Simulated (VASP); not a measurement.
# GaSb (F-43m) in VASP: a series of runs

GaSb is run at these levels: PBE; tasks: single point.

Everything below comes from runs of VASP 6.6.1. Logs are shortened: lines on timing, memory, paths and dates and some standing lists are left out, and cuts for length are marked.

## Step 1: The cell of the first run

It takes space group F-43m (No. 216, cubic). The conventional cell has a = 6.214 Å, b = 6.214 Å, c = 6.214 Å, α = 90.00°, β = 90.00°, γ = 90.00°. Ga (site symmetry -43m) has 4 Sb at 2.69 Å within 3.5 Å. Within 3.5 Å of Sb (site symmetry -43m) lie 4 Ga at 2.69 Å.

## Step 2: Single point, PBE

INCAR reads:

```
  ALGO = Normal
  EDIFF = 1E-6
  ENCUT = 500
  GGA = PE
  GGA_COMPAT = False
  ISIF = 2
  ISMEAR = 0
  LASPH = True
  LCHARG = True
  LELF = True
  LREAL = False
  LVHAR = True
  LWAVE = False
  NBANDS = 16
  NELM = 120
  PREC = Accurate
  SIGMA = 0.1
```

KPOINTS reads:

```
k-points
0
Gamma
  10 10 10
```

POSCAR reads:

```
GaSb
1.0
    0.0000000000      3.1067803676      3.1067803676
    3.1067803676      0.0000000000      3.1067803676
    3.1067803676      3.1067803676      0.0000000000
Ga Sb
1 1
Direct
    0.0000000000      0.0000000000      0.0000000000
    0.2500000000      0.2500000000      0.2500000000
```

Potentials or basis: VASP PAW PBE potentials, release 64 (Ga_d, Sb).

Started as:

```console
cat potpaw_PBE.64/Ga_d/POTCAR potpaw_PBE.64/Sb/POTCAR > POTCAR
mpirun -np 1 vasp_std > vasp.out
```

OUTCAR:

```text
EDIFF = 1E-6
   ENCUT = 500
   GGA = PE
   ISIF = 2
   ISMEAR = 0
   LASPH = True
   LREAL = False
   NELM = 120
   PREC = Accurate

 ion  position               nearest neighbor table
   1  0.000  0.000  0.000-   2 2.69   2 2.69   2 2.69   2 2.69
   2  0.250  0.250  0.250-   1 2.69   1 2.69   1 2.69   1 2.69

  LATTYP: Found a face centered cubic cell.
 ALAT       =     6.2135607352

  Lattice vectors:

 A1 = (   0.0000000000,   3.1067803676,   3.1067803676)
 A2 = (   3.1067803676,   0.0000000000,   3.1067803676)
 A3 = (   3.1067803676,   3.1067803676,   0.0000000000)

Analysis of symmetry for initial positions (statically):
=====================================================================
 Subroutine PRICEL returns:
 Original cell was already a primitive cell.

 Routine SETGRP: Setting up the symmetry group for a
 face centered cubic supercell.

 Subroutine GETGRP returns: Found 24 space group operations
 (whereof 24 operations were pure point group operations)
 out of a pool of 48 trial point group operations.

The static configuration has the point symmetry T_d .

Analysis of symmetry for dynamics (positions and initial velocities):
=====================================================================
 Subroutine PRICEL returns:
 Original cell was already a primitive cell.

 Routine SETGRP: Setting up the symmetry group for a
 face centered cubic supercell.

 Subroutine GETGRP returns: Found 24 space group operations
 (whereof 24 operations were pure point group operations)
 out of a pool of 48 trial point group operations.

The dynamic configuration has the point symmetry T_d .

 Subroutine INISYM returns: Found 24 space group operations
 (whereof 24 operations are pure point group operations),
 and found     1 'primitive' translations

----------------------------------------------------------------------------------------

                                     Primitive cell

  volume of cell :      59.9738

  direct lattice vectors                    reciprocal lattice vectors
     0.000000000  3.106780368  3.106780368    -0.160938316  0.160938316  0.160938316
     3.106780368  0.000000000  3.106780368     0.160938316 -0.160938316  0.160938316
     3.106780368  3.106780368  0.000000000     0.160938316  0.160938316 -0.160938316

  length of vectors
     4.393650931  4.393650931  4.393650931     0.278753340  0.278753340  0.278753340

  position of ions in fractional coordinates (direct lattice)
     0.000000000  0.000000000  0.000000000
     0.250000000  0.250000000  0.250000000

  ion indices of the primitive-cell ions
   primitive index   ion index
                 1           1
                 2           2

----------------------------------------------------------------------------------------

 KPOINTS: k-points

Automatic generation of k-mesh.
 Grid dimensions read from file:
 generate k-points for:   10   10   10

 Generating k-lattice:

  Cartesian coordinates                     Fractional coordinates (reciprocal lattice)
    -0.016093832  0.016093832  0.016093832     0.100000000  0.000000000  0.000000000
     0.016093832 -0.016093832  0.016093832     0.000000000  0.100000000  0.000000000
     0.016093832  0.016093832 -0.016093832     0.000000000  0.000000000  0.100000000

  Length of vectors
     0.027875334  0.027875334  0.027875334

  Shift w.r.t. Gamma in fractional coordinates (k-lattice)
     0.000000000  0.000000000  0.000000000

 Subroutine IBZKPT returns following result:
 ===========================================

 Found     47 irreducible k-points:

 Following reciprocal coordinates:
            Coordinates               Weight
  0.000000  0.000000  0.000000      1.000000
  0.100000  0.000000  0.000000      8.000000
  0.200000  0.000000  0.000000      8.000000
  0.300000  0.000000  0.000000      8.000000
  0.400000  0.000000  0.000000      8.000000
  0.500000  0.000000  0.000000      4.000000
[... 16 lines left out ...]
  0.300000  0.300000  0.000000      6.000000
  0.400000  0.300000  0.000000     24.000000
 [... further k-points ...]
   k-points           NKPTS =     47   k-points in BZ     NKDIM =     47   number of bands    NBANDS=     16
   number of dos      NEDOS =    301   number of ions     NIONS =      2
   total plane-waves  NPLWV =  32768
   dimension x,y,z NGX =    32 NGY =   32 NGZ =   32
   dimension x,y,z NGXF=    64 NGYF=   64 NGZF=   64
   ions per type =               1   1
   NGX,Y,Z   is equivalent  to a cutoff of  12.11, 12.11, 12.11 a.u.
   NGXF,Y,Z  is equivalent  to a cutoff of  24.22, 24.22, 24.22 a.u.
 SYSTEM =  unknown system
   PREC   = accura    normal or accurate (medium, high low for compatibility)
   ISTART =      0    job   : 0-new  1-cont  2-samecut
   ICHARG =      2    charge: 1-file 2-atom 10-const
   ISPIN  =      1    spin polarized calculation?
   LNONCOLLINEAR =      F non collinear calculations
   LSORBIT =      F    spin-orbit coupling
   LASPH  =      T    aspherical Exc in radial PAW
   ENCUT  =  500.0 eV  36.75 Ry    6.06 a.u.   8.01  8.01  8.01*2*pi/ulx,y,z
   NELM   =    120;   NELMIN=  2; NELMDL= -5     # of ELM steps
   EDIFF  = 0.1E-05   stopping-criterion for ELM
   LREAL  =      F    real-space projection
[... 7 lines left out ...]
   TEBEG  =    0.0;   TEEND  =   0.0 temperature during run
   PSTRESS=    0.0 pullay stress
   NELECT =      18.0000    total number of electrons
   NUPDOWN=      -1.0000    fix difference up-down
   EMIN   =  10.00;   EMAX   =-10.00  energy-range for DOS
   EFERMI =   0.00;   METHOD = LEGACY
   ISMEAR =     0;   SIGMA  =   0.10  broadening in eV -4-tet -1-fermi 0-gaus
   EFERMI_NEDOS =   21; number of points for ismear=-14 and -15
   IALGO  =     38    algorithm
   IMIX   =      4    mixing-type and parameters
     AMIX     =   0.40;   BMIX     =  1.00
     AMIX_MAG =   1.60;   BMIX_MAG =  1.00
  volume/ion in A,a.u.               =      29.99       202.36
  Fermi-wavevector in a.u.,A,eV,Ry     =   1.096087  2.071305 16.346137  1.201407
  Thomas-Fermi vector in A             =   2.232423
   LORBIT       =      0    0 simple, 1 ext, 2 COOP (PROOUT), +10 PAW based schemes
   GGA     = PE    functional components
   LHFCALC =     F    Hartree Fock is set to
   AEXX    =    0.0000 exact exchange contribution
   IVDW    =     0    specifies the selected vdW correction
   LEPSILON=     F    determine dielectric tensor
   LRPA    =     F    only Hartree local field effects (RPA)
 non-spin polarized calculation
 Gauss-broadening in eV      SIGMA  =   0.10
  energy-cutoff  :      500.00
  volume of cell :       59.97
 maximum number of plane-waves:      1540
   NGX = 17   NGY = 17   NGZ = 17

 number of electron      18.0000015 magnetization

 Free energy of the ion-electron system (eV)
  ---------------------------------------------------
  ext. energy  EPLUGINS =         0.00000000
  ---------------------------------------------------
  free energy    TOTEN  =        -7.37161949 eV

  energy without entropy =       -7.37143944  energy(sigma->0) =       -7.37152947

 E-fermi :   4.4410     XC(G=0):  -8.8876

 val. band max:        4.4060577324   @ k =   0.0000   0.0000   0.0000
 cond. band min:       4.7167928313   @ k =   0.5000   0.0000   0.0000
 fundamental gap:      0.3107350989
 Fermi energy:         4.4410418194

 k-point     1 :       0.0000    0.0000    0.0000
  band No.  band energies     occupation
      1     -10.5425      2.00000
      2     -10.5425      2.00000
      3     -10.5425      2.00000
      4     -10.4995      2.00000
      5     -10.4995      2.00000
      6      -6.7566      2.00000
[... 8 lines left out ...]
     15      12.9097      0.00000
     16      12.9097      0.00000

 k-point     2 :       0.1000    0.0000    0.0000
  band No.  band energies     occupation
      1     -10.5447      2.00000
      2     -10.5415      2.00000
      3     -10.5415      2.00000
      4     -10.4997      2.00000
      5     -10.4997      2.00000
      6      -6.6597      2.00000
[... 8 lines left out ...]
     15      12.3190      0.00000
     16      12.3190      0.00000

 k-point     3 :       0.2000    0.0000    0.0000
  band No.  band energies     occupation
      1     -10.5504      2.00000
      2     -10.5390      2.00000
      3     -10.5390      2.00000
      4     -10.4998      2.00000
      5     -10.4998      2.00000
      6      -6.3782      2.00000
[... 8 lines left out ...]
     15      11.9082      0.00000
     16      11.9082      0.00000

 k-point     4 :       0.3000    0.0000    0.0000
  band No.  band energies     occupation
      1     -10.5574      2.00000
      2     -10.5362      2.00000
      3     -10.5362      2.00000
      4     -10.4997      2.00000
      5     -10.4997      2.00000
      6      -5.9496      2.00000
[... 8 lines left out ...]
     15      12.1860      0.00000
     16      12.1860      0.00000

 k-point     5 :       0.4000    0.0000    0.0000
  band No.  band energies     occupation
      1     -10.5630      2.00000
      2     -10.5341      2.00000
      3     -10.5341      2.00000
      4     -10.4994      2.00000
      5     -10.4994      2.00000
      6      -5.4827      2.00000
[... 8 lines left out ...]
     15      13.1363      0.00000
     16      13.1363      0.00000

 k-point     6 :       0.5000    0.0000    0.0000
  band No.  band energies     occupation
      1     -10.5651      2.00000
      2     -10.5334      2.00000
      3     -10.5334      2.00000
      4     -10.4992      2.00000
      5     -10.4992      2.00000
      6      -5.2488      2.00000
[... 8 lines left out ...]
     15      14.1401      0.00000
     16      14.1401      0.00000

 k-point     7 :       0.1000    0.1000    0.0000
  band No.  band energies     occupation
      1     -10.5465      2.00000
      2     -10.5406      2.00000
      3     -10.5406      2.00000
      4     -10.5002      2.00000
      5     -10.4992      2.00000
      6      -6.6271      2.00000
[... 8 lines left out ...]
     15      11.5476      0.00000
     16      13.0356      0.00000

 k-point     8 :       0.2000    0.1000    0.0000
  band No.  band energies     occupation
      1     -10.5514      2.00000
      2     -10.5385      2.00000
      3     -10.5381      2.00000
      4     -10.5010      2.00000
      5     -10.4989      2.00000
      6      -6.4059      2.00000
[... 8 lines left out ...]
     15      11.7901      0.00000
     16      12.7525      0.00000

 k-point     9 :       0.3000    0.1000    0.0000
  band No.  band energies     occupation
      1     -10.5576      2.00000
      2     -10.5361      2.00000
      3     -10.5352      2.00000
      4     -10.5013      2.00000
      5     -10.4988      2.00000
      6      -6.0218      2.00000
[... 8 lines left out ...]
     15      12.3020      0.00000
     16      12.8333      0.00000
[... 172 lines left out ...]
 k-point    19 :       0.5000    0.2000    0.0000
  band No.  band energies     occupation
      1     -10.5691      2.00000
      2     -10.5306      2.00000
      3     -10.5291      2.00000
      4     -10.5027      2.00000
      5     -10.4984      2.00000
      6      -5.0645      2.00000
[... 8 lines left out ...]
     15      14.1547      0.00000
     16      14.2269      0.00000

 k-point    20 :      -0.4000    0.2000    0.0000
  band No.  band energies     occupation
      1     -10.5686      2.00000
      2     -10.5308      2.00000
      3     -10.5298      2.00000
      4     -10.5013      2.00000
      5     -10.4995      2.00000
      6      -4.9975      2.00000
[... 8 lines left out ...]
     15      12.7594      0.00000
     16      13.8463      0.00000

 k-point    21 :      -0.3000    0.2000    0.0000
  band No.  band energies     occupation
      1     -10.5654      2.00000
      2     -10.5320      2.00000
      3     -10.5318      2.00000
      4     -10.5007      2.00000
      5     -10.5001      2.00000
      6      -5.3413      2.00000
[... 8 lines left out ...]
     15      12.7181      0.00000
     16      14.2989      0.00000

 k-point    22 :      -0.2000    0.2000    0.0000
  band No.  band energies     occupation
      1     -10.5603      2.00000
      2     -10.5350      2.00000
      3     -10.5336      2.00000
      4     -10.5011      2.00000
      5     -10.4994      2.00000
      6      -5.7967      2.00000
[... 8 lines left out ...]
     15      13.0960      0.00000
     16      13.5233      0.00000

 k-point    23 :       0.3000    0.3000    0.0000
  band No.  band energies     occupation
      1     -10.5681      2.00000
      2     -10.5291      2.00000
      3     -10.5291      2.00000
      4     -10.5054      2.00000
      5     -10.4971      2.00000
      6      -5.6469      2.00000
[... 8 lines left out ...]
     15      14.0428      0.00000
     16      14.2424      0.00000

 k-point    24 :       0.4000    0.3000    0.0000
  band No.  band energies     occupation
      1     -10.5724      2.00000
      2     -10.5270      2.00000
      3     -10.5265      2.00000
      4     -10.5063      2.00000
      5     -10.4969      2.00000
      6      -5.2509      2.00000
[... 8 lines left out ...]
     15      14.5930      0.00000
     16      14.6551      0.00000

 [... further k-points ...]

------------------------ aborting loop because EDIFF is reached ----------------------------------------

  FORCE on cell =-STRESS in cart. coord.  units (eV):
  Direction    XX          YY          ZZ          XY          YZ          ZX
  --------------------------------------------------------------------------------------
  -------------------------------------------------------------------------------------
  Total        0.0284873      0.0284873      0.0284873      0.0000000      0.0000000     -0.0000000
  in kB        0.7610266      0.7610266      0.7610266      0.0000000      0.0000000     -0.0000000
  external PRESSURE =       0.7610266 kB  Pullay stress =       0.0000000 kB

 VOLUME and BASIS-vectors are now :
 -----------------------------------------------------------------------------
  energy-cutoff  :      500.00
  volume of cell :       59.97
      direct lattice vectors                 reciprocal lattice vectors
     0.000000000  3.106780368  3.106780368    -0.160938316  0.160938316  0.160938316
     3.106780368  0.000000000  3.106780368     0.160938316 -0.160938316  0.160938316
     3.106780368  3.106780368  0.000000000     0.160938316  0.160938316 -0.160938316

 POSITION                                       TOTAL-FORCE (eV/Angst)
 -----------------------------------------------------------------------------------
      0.00000      0.00000      0.00000        -0.000000     -0.000000     -0.000000
      1.55339      1.55339      1.55339         0.000000      0.000000      0.000000
 -----------------------------------------------------------------------------------
    total drift:                                0.000001      0.000001      0.000001

  FREE ENERGIE OF THE ION-ELECTRON SYSTEM (eV)
  ---------------------------------------------------
  free  energy   TOTEN  =        -7.3716194936 eV

  energy  without entropy=       -7.3714394447  energy(sigma->0) =       -7.37152947
```

Wall time 29 s (1 thread of Intel Xeon 8481C, shared host); peak memory 0.2 GiB.

Results:

```
Free energy            : -7.3716 eV
Pressure               : 0.1 GPa
Band gap on the k mesh : zero (filled and empty bands touch)
```

Caveat: semilocal functionals underestimate gaps, and a narrow one can read as zero; spin-orbit coupling is left out, which moves the levels of the heavy elements.

## Step 3: Single point, PBE

INCAR reads:

```
PREC     = Accurate       # precision mode
ENCUT    = 500            # plane-wave cutoff, eV
EDIFF    = 1E-6           # SCF threshold, eV
ISMEAR   = 0              # smearing method
SIGMA    = 0.01           # smearing width, eV
LREAL    = False          # projectors in reciprocal space
LASPH    = True           # aspherical terms in the spheres
NELM     = 120            # most SCF steps
ALGO     = Normal         # electronic algorithm
ISIF     = 2              # what is computed and relaxed
LWAVE    = False          # write WAVECAR
LCHARG   = True           # write CHGCAR
GGA      = PE             # functional
LELF     = True           # ELF
LVHAR    = True         
NBANDS   = 16             # bands
GGA_COMPAT= False
```

KPOINTS reads:

```
Automatic mesh
0
Gamma
  10 10 10
```

POSCAR is that of step 2.

Potentials or basis: VASP PAW PBE potentials, release 64 (Ga_d, Sb).

Started as:

```console
cat potpaw_PBE.64/Ga_d/POTCAR potpaw_PBE.64/Sb/POTCAR > POTCAR
mpirun -np 1 vasp_std > vasp.out
```

It took 25 s on 1 thread of Intel Xeon (Emerald Rapids), shared host; peak memory 0.2 GiB.

The run converged. Its results:

- Free energy: -7.3715 eV
- Pressure: 0.1 GPa
- Band gap on the k mesh: zero (filled and empty bands touch)

Levels at points of the mesh, in eV from the Fermi level:
| k point | band 5 | band 6 | band 7 | band 8 | band 9 | band 10 | band 11 | band 12 | band 13 | band 14 |
| --- | --- | --- | --- | --- | --- | --- | --- | --- | --- | --- |
| (0.00, 0.00, 0.00) | -14.91 | -11.17 | -0.29 | 0.00 | 0.00 | 0.00 | 2.78 | 2.78 | 2.78 | 5.76 |
| (0.50, 0.00, 0.00) | -14.91 | -9.66 | -6.15 | -1.08 | -1.08 | 0.31 | 3.74 | 3.74 | 6.49 | 9.06 |
| (0.50, 0.50, 0.00) | -14.91 | -8.90 | -6.61 | -2.42 | -2.42 | 0.95 | 1.33 | 8.38 | 8.38 | 9.67 |

Caveat: semilocal functionals underestimate gaps, and a narrow one can read as zero; spin-orbit coupling is left out, which moves the levels of the heavy elements.

(Continued in part 2 of 2.)

The gap in the log of VASP goes by the Fermi energy; the results here count the filled bands.